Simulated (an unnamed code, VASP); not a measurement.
# Two plane-wave programs on Zr5N

```
Zr N
1.0
     0.00000    3.62660    3.62660
     3.62660    0.00000    3.62660
     3.62660    3.62660    0.00000
Zr N
5 1
Direct
  0.62475 0.12574 0.62475
  0.25000 0.25000 0.25000
  0.12574 0.62475 0.62475
  0.62475 0.62475 0.62475
  0.62475 0.62475 0.12574
  0.00000 0.00000 0.00000
```

Change from the starting cell: species swapped into the Be5Au type (F-43m, No. 216).

Alike in both runs: task single point; functional PBE; k mesh 4 × 4 × 4; occupations gaussian, width 0.1 eV; no spin polarisation.

|  | VASP | unnamed code |
| --- | --- | --- |
| version | VASP 6.6.1 | unnamed code |
| potentials or method | VASP PAW PBE potentials, release 64 (Zr_sv, N) | scalar-relativistic, plane waves, PAW |
| plane-wave cutoff (eV) | 520 | 420 |
| valence electrons in the cell | 65 | 65 |

|  | VASP | unnamed code | unnamed code less VASP |
| --- | --- | --- | --- |
| gap on the k mesh at the Fermi level (eV) | none | none | - |
| rms of the force components (eV/Å) | 0.170 | 0.169 | -0.0003 |

Atom by atom the forces differ by 0.000 eV/Å (rms over components). A gap of «none» marks a metal or a gap that the smearing closes.

The k mesh is coarse, so the values compare programs but aren't converged.

How long it took:

- unnamed code: 2.2 s of wall time on 1 thread of an Intel Xeon Platinum 8375C (Ice Lake), started by `dft run input.yaml --threads 1 --pin off --max-ram 2560MiB --backend cpu --events-out ev --progress --plain --runs-dir out`.

Each time is that of a single run on a host shared with other jobs, which can slow it. A run may also have computed things that aren't shown. The unnamed code was a development build. These times show the scale of the cost.
